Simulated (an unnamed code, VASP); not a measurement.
## BaSr2O2 in VASP and in the unnamed code

```xyz
5
Lattice="0.0000 3.9940 6.5899 3.9115 0.0000 6.5899 3.9115 3.9940 0.0000" Properties=species:S:1:pos:R:3 pbc="T T T"
Ba    3.9115    3.9940    6.5899
Sr    3.9115    3.9940   11.4534
Sr    3.9115    3.9940    1.7264
O     1.4771    3.9940    6.5899
O     6.3459    3.9940    6.5899
```

Alike in both runs: functional PBE; k mesh 8 × 8 × 8; occupations gaussian, width 0.1 eV; no spin polarisation.

The unnamed code relaxed the structure, and its values are those at the end. VASP's run is a single point on that final structure, the one shown.

|  | VASP | unnamed code |
| --- | --- | --- |
| version | VASP 6.6.1 | unnamed code |
| potentials or method | VASP PAW PBE potentials, release 64 (Ba_sv, Sr_sv, O) | scalar-relativistic, plane waves, PAW |
| plane-wave cutoff (eV) | 600 | 420 |
| valence electrons in the cell | 42 | 42 |

|  | VASP | unnamed code | unnamed code less VASP |
| --- | --- | --- | --- |
| gap on the k mesh at the Fermi level (eV) | none | none | - |
| pressure (GPa) | 0.7 | 0.0 | -0.66 |
| rms of the force components (eV/Å) | 0.119 | 0.001 | -0.1173 |

A gap of «none» marks a metal or a gap that the smearing closes.

Neither program's run includes spin-orbit coupling.

Time and hardware:

|  | VASP | unnamed code |
| --- | --- | --- |
| wall time | not given | 259 s |
| run on | 1 core | 1 thread |
| processor | virtual AMD Turin | Arm Neoverse V1 |
| launch command | `mpirun -np 1 vasp_std > vasp.out` | `dft run input.yaml --threads 1 --pin off --max-ram 2560MiB --backend cpu --events-out ev --progress --plain --runs-dir out` |

Each time is that of a single run on a host shared with other jobs, which can slow it. The unnamed code's time covers its whole relaxation, of 7 steps. The unnamed code was a development build. These times show the scale of the cost.
